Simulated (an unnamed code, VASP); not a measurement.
## CdTe: VASP beside the unnamed code

```
Cd Te
1.0
     4.62403    0.00000    0.00000
    -2.31201    4.00452    0.00000
     0.00000    0.00000   10.50007
Cd Te
3 3
Direct
  0.50003 0.00000 0.33333
  0.00000 0.50003 0.66667
  0.49997 0.49997 0.00000
  0.50004 0.00000 0.83333
  0.00000 0.50004 0.16667
  0.49996 0.49996 0.50000
```

Alike in both runs: functional LDA; k mesh 9 × 9 × 4; occupations gaussian, width 0.1 eV; no spin polarisation.

The unnamed code relaxed the structure, and its values are those at the end. VASP's run is a single point on that final structure, the one shown.

```csv
,VASP,unnamed code
version,VASP 6.6.1,unnamed code
potentials or method,"VASP PAW LDA potentials, release 64 (Cd, Te), cutoff 500 eV","scalar-relativistic, plane waves, PAW"
valence electrons in the cell,54,108
```

```csv
,VASP,unnamed code,unnamed code less VASP
gap on the k mesh at the Fermi level (eV),none,none,-
pressure (GPa),-4.0,-4.2,-0.18
```

LDA's correlation is that of Perdew and Zunger in VASP and of Perdew and Wang (1992) in the unnamed code. A gap of «none» marks a metal or a gap that the smearing closes. VASP's potentials hold 54 valence electrons a cell and the unnamed code's 108, so a difference there can come from the potentials and not from the codes. The unnamed code's warnings: stress scf threshold loose.

Spin-orbit coupling is off throughout.

Cost of the runs:

- unnamed code: 56 s of wall time on 4 threads of an Intel Xeon Platinum 8375C (Ice Lake), started by `dft run input.yaml --threads 4 --pin off --max-ram 10240MiB --backend cpu --events-out ev --progress --plain --runs-dir out`.

Each run was timed once on a host shared with other jobs, which can slow it. The unnamed code's time covers its whole relaxation, of 6 steps. The unnamed code was a development build. These times show the scale of the cost.
